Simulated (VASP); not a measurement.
# Ti: single point with LDA

Crystal: Ti.

```
Ti
1.0
     2.86377    0.00000    0.00000
    -1.43188    2.48009    0.00000
     0.00000    0.00000    4.53505
Ti
2
Direct
  0.33333 0.66667 0.25000
  0.66667 0.33333 0.75000
```

```yaml
Program: VASP 6.6.1
Task: single point
Functional: LDA
Potentials_or_basis: VASP PAW LDA potentials, release 64 (Ti_sv)
Cutoff: 500 eV
k_mesh: 18 × 18 × 10
Occupations: gaussian, width 0.1 eV
Spin: no spin polarisation
Dipole_correction: no
Further_INCAR_settings: ALGO = Normal; EDIFF = 1e-06; NBANDS = 19
```

| Property | Result |
| --- | --- |
| Pressure | -0.1 GPa |
| Band gap on the k mesh | zero (bands 12 and 13 overlap by 1.15 eV) |

Levels at points of the mesh, in eV from the Fermi level:
| k point | band 9 | band 10 | band 11 | band 12 | band 13 | band 14 | band 15 | band 16 |
| --- | --- | --- | --- | --- | --- | --- | --- | --- |
| (0.00, 0.00, 0.00) | -6.29 | -2.87 | 0.78 | 0.78 | 0.92 | 1.11 | 1.33 | 1.33 |
| (0.50, 0.00, 0.00) | -2.42 | -2.40 | -2.06 | -0.47 | 0.44 | 0.68 | 1.27 | 3.65 |
| (0.00, 0.00, 0.50) | -4.34 | -4.34 | 0.08 | 0.08 | 0.67 | 0.67 | 0.67 | 0.67 |
| (0.50, 0.00, 0.50) | -2.75 | -2.75 | -0.92 | -0.92 | 1.61 | 1.61 | 1.83 | 1.83 |

Wall time 96 s on 1 thread of Intel(R) Xeon(R) Processor (Emerald Rapids) (shared host), peak memory 0.22 GiB.
